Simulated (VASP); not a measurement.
# Tb (P6_3/mmc) in VASP: single point with revPBE

Aim: the single point of Tb with revPBE.

Program: VASP 6.6.1. These are calculated values, not measurements. Logs are shortened: lines on timing, memory, paths and dates and some standing lists are left out, and cuts for length are marked.

### 1 The cell of the first run

It takes space group P6_3/mmc (No. 194, hexagonal). Conventional cell: a = 3.666 Å, b = 3.666 Å, c = 5.874 Å, α = 90.00°, β = 90.00°, γ = 120.00°. Within 4.8 Å of Tb (site symmetry -6m2) lie 12 Tb at 3.62 to 3.67 Å.

### 2 Single point, revPBE, collinear spin, ferromagnetic start

INCAR reads:

```
ALGO     = Normal         # electronic algorithm
EDIFF    = 1E-6           # SCF threshold, eV
ENCUT    = 600            # plane-wave cutoff, eV
GGA      = RE             # functional
GGA_COMPAT= F            
ISIF     = 2              # what is computed and relaxed
ISMEAR   = -1             # smearing method
ISPIN    = 2              # spin polarisation
LASPH    = T              # aspherical terms in the spheres
LCHARG   = F              # write CHGCAR
LMAXMIX  = 6              # l up to which the mixer works
LORBIT   = 11             # projections on sites
LREAL    = F              # projectors in reciprocal space
LWAVE    = F              # write WAVECAR
MAGMOM   = 5.959 5.959    # initial moments
NBANDS   = 30             # bands
NELM     = 200            # most SCF steps
PREC     = Accurate       # precision mode
SIGMA    = 0.1            # smearing width, eV
```

KPOINTS reads:

```
k-points
0
Gamma
  5 5 3
```

POSCAR reads:

```
Tb
1.0
    3.6659072501      0.0000000000      0.0000000000
   -1.8329536251      3.1747688065      0.0000000000
    0.0000000000      0.0000000000      5.8735544042
Tb
2
Direct
    0.3333333333      0.6666666667      0.2500000000
    0.6666666667      0.3333333333      0.7500000000
```

Potentials or basis: VASP PAW PBE potentials, release 64 (Tb).

Run with:

```bash
$ cat potpaw_PBE.64/Tb/POTCAR > POTCAR
$ mpirun -np 1 vasp_std > vasp.out
```

OUTCAR:

```text
EDIFF = 1E-6
   ENCUT = 600
   GGA = RE
   ISIF = 2
   ISMEAR = -1
   ISPIN = 2
   LASPH = T
   LORBIT = 11
   LREAL = F
   NELM = 200
   PREC = Accurate

 ion  position               nearest neighbor table
   1  0.333  0.667  0.250-
   2  0.667  0.333  0.750-

  LATTYP: Found a hexagonal cell.
 ALAT       =     3.6659072501
 C/A-ratio  =     1.6022103134

  Lattice vectors:

 A1 = (   3.6659072501,   0.0000000000,   0.0000000000)
 A2 = (  -1.8329536251,   3.1747688065,   0.0000000000)
 A3 = (   0.0000000000,   0.0000000000,   5.8735544042)

Analysis of symmetry for initial positions (statically):
=====================================================================
 Subroutine PRICEL returns:
 Original cell was already a primitive cell.

 Routine SETGRP: Setting up the symmetry group for a
 hexagonal supercell.

 Subroutine GETGRP returns: Found 24 space group operations
 (whereof 12 operations were pure point group operations)
 out of a pool of 24 trial point group operations.

The static configuration has the point symmetry D_3d.
 The point group associated with its full space group is D_6h.

Analysis of symmetry for dynamics (positions and initial velocities):
=====================================================================
 Subroutine PRICEL returns:
 Original cell was already a primitive cell.

 Routine SETGRP: Setting up the symmetry group for a
 hexagonal supercell.

 Subroutine GETGRP returns: Found 24 space group operations
 (whereof 12 operations were pure point group operations)
 out of a pool of 24 trial point group operations.

The dynamic configuration has the point symmetry D_3d.
 The point group associated with its full space group is D_6h.

Analysis of structural, dynamic, and magnetic symmetry:
=====================================================================
 Subroutine PRICEL returns:
 Original cell was already a primitive cell.

 Routine SETGRP: Setting up the symmetry group for a
 hexagonal supercell.

 Subroutine GETGRP returns: Found 24 space group operations
 (whereof 12 operations were pure point group operations)
 out of a pool of 24 trial point group operations.

The overall configuration has the point symmetry D_3d.
 The point group associated with its full space group is D_6h.

 Subroutine INISYM returns: Found 24 space group operations
 (whereof 12 operations are pure point group operations),
 and found     1 'primitive' translations

----------------------------------------------------------------------------------------

                                     Primitive cell

  volume of cell :      68.3588

  direct lattice vectors                    reciprocal lattice vectors
     3.665907250  0.000000000  0.000000000     0.272783770  0.157491783  0.000000000
    -1.832953625  3.174768806  0.000000000     0.000000000  0.314983566  0.000000000
     0.000000000  0.000000000  5.873554404     0.000000000  0.000000000  0.170254659

  length of vectors
     3.665907250  3.665907250  5.873554404     0.314983566  0.314983566  0.170254659

  position of ions in fractional coordinates (direct lattice)
     0.333333333  0.666666667  0.250000000
     0.666666667  0.333333333  0.750000000

  ion indices of the primitive-cell ions
   primitive index   ion index
                 1           1
                 2           2

----------------------------------------------------------------------------------------

 KPOINTS: k-points

Automatic generation of k-mesh.
 Grid dimensions read from file:
 generate k-points for:    5    5    3

 Generating k-lattice:

  Cartesian coordinates                     Fractional coordinates (reciprocal lattice)
     0.054556754  0.031498357  0.000000000     0.200000000 -0.000000000  0.000000000
     0.000000000  0.062996713  0.000000000     0.000000000  0.200000000  0.000000000
     0.000000000  0.000000000  0.056751553     0.000000000  0.000000000  0.333333333

  Length of vectors
     0.062996713  0.062996713  0.056751553

  Shift w.r.t. Gamma in fractional coordinates (k-lattice)
     0.000000000  0.000000000  0.000000000

 Subroutine IBZKPT returns following result:
 ===========================================

 Found     10 irreducible k-points:

 Following reciprocal coordinates:
            Coordinates               Weight
  0.000000  0.000000  0.000000      1.000000
  0.200000  0.000000  0.000000      6.000000
  0.400000  0.000000  0.000000      6.000000
  0.200000  0.200000  0.000000      6.000000
  0.400000  0.200000  0.000000      6.000000
  0.000000  0.000000  0.333333      2.000000
  0.200000  0.000000  0.333333     12.000000
  0.400000  0.000000  0.333333     12.000000
  0.200000  0.200000  0.333333     12.000000
  0.400000  0.200000  0.333333     12.000000
   k-points           NKPTS =     10   k-points in BZ     NKDIM =     10   number of bands    NBANDS=     30
   number of dos      NEDOS =    301   number of ions     NIONS =      2
   total plane-waves  NPLWV =  43200
   dimension x,y,z NGX =    30 NGY =   30 NGZ =   48
   dimension x,y,z NGXF=    60 NGYF=   60 NGZF=   96
   ions per type =               2
   NGX,Y,Z   is equivalent  to a cutoff of  13.60, 13.60, 13.59 a.u.
   NGXF,Y,Z  is equivalent  to a cutoff of  27.21, 27.21, 27.17 a.u.
 SYSTEM =  unknown system
   PREC   = accura    normal or accurate (medium, high low for compatibility)
   ISTART =      0    job   : 0-new  1-cont  2-samecut
   ICHARG =      2    charge: 1-file 2-atom 10-const
   ISPIN  =      2    spin polarized calculation?
   LNONCOLLINEAR =      F non collinear calculations
   LSORBIT =      F    spin-orbit coupling
   LASPH  =      T    aspherical Exc in radial PAW
   ENCUT  =  600.0 eV  44.10 Ry    6.64 a.u.   7.32  7.32 11.73*2*pi/ulx,y,z
   NELM   =    200;   NELMIN=  2; NELMDL= -5     # of ELM steps
   EDIFF  = 0.1E-05   stopping-criterion for ELM
   LREAL  =      F    real-space projection
   EDIFFG = 0.1E-04   stopping-criterion for IOM
   NSW    =      0    number of steps for IOM
   IBRION =     -1    ionic relax: 0-MD 1-quasi-New 2-CG
   NFREE  =      0    steps in history (QN), initial steepest desc. (CG)
   ISIF   =      2    stress and relaxation
   ISYM   =      2    0-nonsym 1-usesym 2-fastsym
   POTIM  = 0.5000    time-step for ionic-motion
   TEBEG  =    0.0;   TEEND  =   0.0 temperature during run
   PSTRESS=    0.0 pullay stress
   NELECT =      38.0000    total number of electrons
   NUPDOWN=      -1.0000    fix difference up-down
   EMIN   =  10.00;   EMAX   =-10.00  energy-range for DOS
   EFERMI =   0.00;   METHOD = LEGACY
   ISMEAR =    -1;   SIGMA  =   0.10  broadening in eV -4-tet -1-fermi 0-gaus
   EFERMI_NEDOS =   21; number of points for ismear=-14 and -15
   IALGO  =     38    algorithm
   IMIX   =      4    mixing-type and parameters
     AMIX     =   0.40;   BMIX     =  1.00
     AMIX_MAG =   1.60;   BMIX_MAG =  1.00
  volume/ion in A,a.u.               =      34.18       230.65
  Fermi-wavevector in a.u.,A,eV,Ry     =   1.346081  2.543724 24.652857  1.811934
  Thomas-Fermi vector in A             =   2.473942
   LORBIT       =     11    0 simple, 1 ext, 2 COOP (PROOUT), +10 PAW based schemes
   GGA     = RE    functional components
   LHFCALC =     F    Hartree Fock is set to
   AEXX    =    0.0000 exact exchange contribution
   IVDW    =     0    specifies the selected vdW correction
   LEPSILON=     F    determine dielectric tensor
   LRPA    =     F    only Hartree local field effects (RPA)
 spin polarized calculation
  energy-cutoff  :      600.00
  volume of cell :       68.36
 maximum number of plane-waves:      2321
 NGX is ok and might be reduce to    30

 number of electron      37.9999984 magnetization      12.6533338

 Free energy of the ion-electron system (eV)
  ---------------------------------------------------
  ext. energy  EPLUGINS =         0.00000000
  ---------------------------------------------------
  free energy    TOTEN  =       -18.73185239 eV

  energy without entropy =      -18.25046928  energy(sigma->0) =      -18.49116084

 E-fermi :   2.6432     XC(G=0):  -9.7090

 val. band max:        2.6428526284   @ k =   0.4000   0.0000   0.3333
 cond. band min:       2.6447596511   @ k =   0.4000   0.2000   0.0000
 fundamental gap:      0.0019070228
 Fermi energy:         2.6432045089

 spin component 1

 k-point     1 :       0.0000    0.0000    0.0000
  band No.  band energies     occupation
      1     -43.5737      1.00000
      2     -43.5238      1.00000
      3     -20.5293      1.00000
      4     -19.9579      1.00000
      5     -19.9579      1.00000
      6     -19.9286      1.00000
[... 22 lines left out ...]
     29       4.9663      0.00000
     30       4.9664      0.00000

 k-point     2 :       0.2000    0.0000    0.0000
  band No.  band energies     occupation
      1     -43.5599      1.00000
      2     -43.5184      1.00000
      3     -20.4600      1.00000
      4     -20.1040      1.00000
      5     -20.0211      1.00000
      6     -20.0040      1.00000
[... 22 lines left out ...]
     29       4.9044      0.00000
     30       5.2391      0.00000

 k-point     3 :       0.4000    0.0000    0.0000
  band No.  band energies     occupation
      1     -43.5345      1.00000
      2     -43.5125      1.00000
      3     -20.3394      1.00000
      4     -20.3107      1.00000
      5     -20.2445      1.00000
      6     -20.0735      1.00000
[... 197 lines left out ...]
      6     -20.0953      1.00000
[... 22 lines left out ...]
     29       4.5688      0.00000
     30       5.7935      0.00000

 k-point    10 :       0.4000    0.2000    0.3333
  band No.  band energies     occupation
      1     -43.5212      1.00000
      2     -43.5161      1.00000
      3     -20.3961      1.00000
      4     -20.3534      1.00000
      5     -20.1897      1.00000
      6     -20.1076      1.00000
[... 22 lines left out ...]
     29       5.0296      0.00000
     30       6.1710      0.00000
 Fermi energy:         2.6432045089

 spin component 2

 k-point     1 :       0.0000    0.0000    0.0000
  band No.  band energies     occupation
      1     -40.9027      1.00000
      2     -40.8420      1.00000
      3     -18.6301      1.00000
      4     -17.9889      1.00000
      5     -17.9889      1.00000
      6     -17.9236      1.00000
[... 22 lines left out ...]
     29       5.9331      0.00000
     30       5.9331      0.00000

 k-point     2 :       0.2000    0.0000    0.0000
  band No.  band energies     occupation
      1     -40.8859      1.00000
      2     -40.8353      1.00000
      3     -18.5481      1.00000
      4     -18.1627      1.00000
      5     -18.0667      1.00000
      6     -18.0436      1.00000
[... 22 lines left out ...]
     29       5.8165      0.00000
     30       6.1905      0.00000

 k-point     3 :       0.4000    0.0000    0.0000
  band No.  band energies     occupation
      1     -40.8548      1.00000
      2     -40.8281      1.00000
      3     -18.4420      1.00000
      4     -18.3711      1.00000
      5     -18.3269      1.00000
      6     -18.1252      1.00000
[... 220 lines left out ...]
     29       5.4563      0.00000
     30       6.7612      0.00000

 k-point    10 :       0.4000    0.2000    0.3333
  band No.  band energies     occupation
      1     -40.8386      1.00000
      2     -40.8325      1.00000
      3     -18.4940      1.00000
      4     -18.4429      1.00000
      5     -18.2592      1.00000
      6     -18.1624      1.00000
[... 22 lines left out ...]
     29       5.8639      0.00000
     30       7.1157      0.00000

------------------------ aborting loop because EDIFF is reached ----------------------------------------

  FORCE on cell =-STRESS in cart. coord.  units (eV):
  Direction    XX          YY          ZZ          XY          YZ          ZX
  --------------------------------------------------------------------------------------
  -------------------------------------------------------------------------------------
  Total        1.3235618      1.3235618      0.9550465     -0.0000000      0.0000000     -0.0000000
  in kB       31.0213177     31.0213177     22.3841454     -0.0000000      0.0000000     -0.0000000
  external PRESSURE =      28.1422602 kB  Pullay stress =       0.0000000 kB

 VOLUME and BASIS-vectors are now :
 -----------------------------------------------------------------------------
  energy-cutoff  :      600.00
  volume of cell :       68.36
      direct lattice vectors                 reciprocal lattice vectors
     3.665907250  0.000000000  0.000000000     0.272783770  0.157491783  0.000000000
    -1.832953625  3.174768806  0.000000000     0.000000000  0.314983566  0.000000000
     0.000000000  0.000000000  5.873554404     0.000000000  0.000000000  0.170254659

 POSITION                                       TOTAL-FORCE (eV/Angst)
 -----------------------------------------------------------------------------------
     -0.00000      2.11651      1.46839        -0.000000     -0.000000      0.000000
      1.83295      1.05826      4.40517         0.000000      0.000000      0.000000
 -----------------------------------------------------------------------------------
    total drift:                                0.000000     -0.000000      0.000000

  FREE ENERGIE OF THE ION-ELECTRON SYSTEM (eV)
  ---------------------------------------------------
  free  energy   TOTEN  =       -18.7318523941 eV

  energy  without entropy=      -18.2504692791  energy(sigma->0) =      -18.49116084

 total charge

# of ion       s       p       d       f       tot
--------------------------------------------------
    1        2.082   5.614   0.476   8.133  16.304
    2        2.082   5.614   0.476   8.133  16.304
--------------------------------------------------
tot          4.164  11.228   0.951  16.266  32.609

 magnetization (x)

# of ion       s       p       d       f       tot
--------------------------------------------------
    1        0.002  -0.034   0.167   5.671   5.806
    2        0.002  -0.034   0.167   5.671   5.806
--------------------------------------------------
tot          0.005  -0.069   0.333  11.343  11.612
```

Wall time 7.7 min (1 thread of Intel Xeon 8481C, shared host); peak memory 0.26 GiB.

Results:

| Quantity | Value |
| --- | --- |
| Free energy | -18.7319 eV |
| Pressure | 2.8 GPa |
| Net moment | 12.65 μB per cell |
| Site moments | Tb +5.81 μB |
| Valence electrons inside the program's atomic spheres | Tb 16.30 |

Stress tensor (GPa, compression positive):
```
3.10 0.00 0.00
0.00 3.10 0.00
0.00 0.00 2.24
```

Caveat: the k points lie up to 0.40 Å⁻¹ apart; the magnetic or orbital state may not be the lowest; the PAW data sets were made with another functional, which shifts forces and pressure a little; spin-orbit coupling is left out, which moves the levels of the heavy elements; semilocal functionals describe open f shells poorly, which spoils levels, moments and volumes. The state reached can hang on the start; a lower one may exist.
